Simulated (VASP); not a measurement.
Write the native input for VASP 6.6.1 that does the following.

```yaml
Task: electric field gradients
Functional: PBE
Potentials_or_basis: VASP PAW PBE potentials, release 64 (F)
Cutoff: 520 eV
k_mesh: 16 × 16 × 16
Occupations: fermi-dirac, width 0.05 eV
Spin: no spin polarisation
Dipole_correction: no
Further_INCAR_settings: ALGO = Normal; EDIFF = 1e-08; NBANDS = 14
```

The structure of F lies in POSCAR:

```
F
1.0
    0.0000000000      2.4370805668      2.4370805668
    2.4370805668      0.0000000000      2.4370805668
    2.4370805668      2.4370805668      0.0000000000
F
2
Direct
    0.0000000000      0.0000000000      0.0000000000
    0.2500000000      0.2500000000      0.2500000000
```

The input as run:

INCAR

```
SYSTEM = F
  PREC = Accurate
  ENCUT = 520
  EDIFF = 1E-8
  ISMEAR = -1
  SIGMA = 0.05
  LREAL = .FALSE.
  LASPH = .TRUE.
  NELM = 60
  ALGO = Normal
  ISIF = 2
  LWAVE = .FALSE.
  LCHARG = .FALSE.
  GGA = PE
  LEFG = .TRUE.
  NBANDS = 14
```

KPOINTS

```
Automatic mesh
0
G
  16 16 16
  0 0 0
```

Potentials or basis: VASP PAW PBE potentials, release 64 (F).

The run is started by

```sh
$ cat potpaw_PBE.64/F/POTCAR > POTCAR
$ mpirun -np 1 vasp_std > vasp.out
```

Results of the run:

- Pressure: -0.6 GPa
- Band gap on the k mesh: zero (band 7 reaches -4.69 eV, above the bottom of band 8 at -5.65 eV)

Caveat: without QUAD_EFG the Cq values of the log hold for a quadrupole moment of 1 mb, not for the nuclei.

Wall time 62 s on 1 thread of AMD EPYC 7R43 64-Core Processor (Zen 3), on a shared host, peak memory 0.14 GiB.
